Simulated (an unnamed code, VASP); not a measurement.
## One calculation of Al3As2N, two programs

File POSCAR:

```
Al3As2N
1.0
   -1.8471853251      5.6102975666      2.5738004094
    1.8471853251     -5.6102975666      2.5738004094
    1.8471853251      5.6102975666     -2.5738004094
N Al As
1 3 2
Direct
   -0.0012628320     -0.0012628320      0.0000000000
    0.1823625740      0.6823625740      0.5000000000
    0.6493797386      0.7890556895      0.8603240492
    0.9287316403      0.7890556895      0.1396759508
    0.3325233411     -0.0046055604      0.3371289015
    0.6582655381     -0.0046055604      0.6628710985
```

File INCAR.step1:

```
PREC = Accurate
ENCUT = 520
EDIFF = 1E-5
ISMEAR = -1
SIGMA = 0.02
LREAL = F
LASPH = T
NELM = 100
ALGO = Normal
ISIF = 2
LWAVE = T
LCHARG = F
GGA = PE
NBANDS = 21
```

File INCAR.step2:

```
PREC = Accurate
ENCUT = 520
EDIFF = 1E-6
ISMEAR = -1
SIGMA = 0.02
LREAL = F
LASPH = T
NELM = 100
ALGO = Normal
ISIF = 2
LWAVE = F
LCHARG = F
GGA = PE
LHFCALC = T
AEXX = 0.4
PRECFOCK = Fast
ISTART = 1
NBANDS = 21
```

The input KPOINTS:

```
Automatic mesh
0
Gamma
  4 4 4
```

Input for the unnamed code:

```yaml
crystal:
  lattice:
    - [-1.8471853251, 5.6102975666, 2.5738004094]
    - [1.8471853251, -5.6102975666, 2.5738004094]
    - [1.8471853251, 5.6102975666, -2.5738004094]
  atoms:
    - { symbol: "N", position: [-0.001262832, -0.001262832, 0.0] }
    - { symbol: Al, position: [0.182362574, 0.682362574, 0.5] }
    - { symbol: As, position: [0.3325233411, -0.0046055604, 0.3371289015] }
    - { symbol: Al, position: [0.6493797386, 0.7890556895, 0.8603240492] }
    - { symbol: As, position: [0.6582655381, -0.0046055604, 0.6628710985] }
    - { symbol: Al, position: [0.9287316403, 0.7890556895, 0.1396759508] }
kpoints:
  mp_grid: { grid: [4, 4, 4] }
hamiltonian:
  xc: { exchange: pbe, correlation: pbe, exx: { coeff: 0.4 } }
scf:
  occupations: { method: fermi_dirac, width: 0.02 }
  n_extra_bands: 5
output:
  forces: true
  stress: true
  eigenvalues: true
```

Alike in both runs: task single point; functional PBE-based global hybrid with a share of 0.4 of exact exchange; k mesh 4 × 4 × 4; occupations fermi-dirac, width 0.02 eV; no spin polarisation.

|  | VASP | unnamed code |
| --- | --- | --- |
| version | VASP 6.6.1 | unnamed code |
| potentials or method | VASP PAW PBE potentials, release 64 (N, Al, As) | plane waves |
| plane-wave cutoff (eV) | 520 | 420 |
| valence electrons in the cell | 24 | 44 |

```csv
,VASP,unnamed code,unnamed code less VASP
gap on the k mesh at the Fermi level (eV),2.11,2.08,-0.032
pressure (GPa),-2.0,-1.5,+0.51
rms of the force components (eV/Å),0.033,0.043,+0.0101
```

VASP's potentials were made for PBE, not for PBE-based global hybrid. The functional is the same, so the differences come from potentials, cutoffs and numerics. VASP's potentials hold 24 valence electrons a cell and the unnamed code's 44, so a difference there can come from the potentials and not from the codes. The unnamed code's warnings: stress exchange threshold loose, stress scf threshold loose.

The k mesh is coarse, so the values compare programs but aren't converged.

Run times:

- unnamed code: 93 s of wall time on 4 threads of an Arm Neoverse N1, started by `dft run input.yaml --threads 4 --pin off --max-ram 4608MiB --backend cpu --events-out ev --progress --plain --runs-dir out`.

Each run was timed once on a shared host, so it is rough. A run may also have computed things that aren't shown. The unnamed code was a development build.
